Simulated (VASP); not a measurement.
A run of VASP 6.6.1 is set up as follows.

POSCAR

```
SnO2
1.0
    0.0000000000      2.5334669716      2.6094709807
    2.5334669716      0.0000000000      2.6094709807
    2.5334669716      2.5334669716      0.0000000000
Sn O
1 2
Direct
    0.0000000000      0.0000000000      0.0000000000
    0.2500000000      0.2500000000      0.2500000000
    0.7500000000      0.7500000000      0.7500000000
```

INCAR.step1

```
SYSTEM = SnO2
  PREC = Accurate
  ENCUT = 520
  EDIFF = 1E-5
  ISMEAR = -1
  SIGMA = 0.02
  LREAL = .False.
  LASPH = .True.
  NELM = 120
  ALGO = Normal
  ISIF = 2
  LWAVE = .True.
  LCHARG = .False.
  NBANDS = 20
  GGA = PE
  GGA_COMPAT = .False.
  KPAR = 4
```

File INCAR.step2:

```
SYSTEM = SnO2
  PREC = Accurate
  ENCUT = 520
  EDIFF = 1E-6
  ISMEAR = -1
  SIGMA = 0.02
  LREAL = .False.
  LASPH = .True.
  NELM = 120
  ALGO = Normal
  ISIF = 2
  LWAVE = .False.
  LCHARG = .False.
  GGA = PE
  LHFCALC = .True.
  HFSCREEN = 0.2079
  PRECFOCK = Normal
  NBANDS = 20
  ISTART = 1
  GGA_COMPAT = .False.
  KPAR = 4
```

File KPOINTS:

```
Automatic mesh
0
Gamma
  6 6 6
  0 0 0
```

Potentials or basis: VASP PAW PBE potentials, release 64 (Sn_d, O).

Command:

```sh
$ cat potpaw_PBE.64/Sn_d/POTCAR potpaw_PBE.64/O/POTCAR > POTCAR
$ cp INCAR.step1 INCAR
$ mpirun -np 4 vasp_std > vasp.out
$ cp INCAR.step2 INCAR
$ mpirun -np 4 vasp_std > vasp.out
```

Problem. Predict the pressure.

Solution. -8.1 GPa.

Problem. Estimate the band gap on the k mesh.

Solution. 1.21 eV (least direct gap 2.56 eV).

Stress tensor (GPa, compression positive):
```
 -3.39   0.00   0.00
  0.00  -3.39   0.00
  0.00   0.00 -17.44
```

Caveat: the cell differs from its parent crystal (uniaxial z strain +3.0%); the stress differs along the axes, from -17 to -3 GPa; the structure was generated, so it needn't be the stable form of SnO2; the PAW data sets were made with another functional, which shifts forces and pressure a little; spin-orbit coupling is left out, which moves the levels of the heavy elements. A k mesh can miss the band edges.

Cost: a run of the HSE06 single point behind this (3 atoms in its input) needed 57 min of wall time on 4 MPI ranks of AMD EPYC 7R43 (Zen 3). The host was shared, so the time is rough.
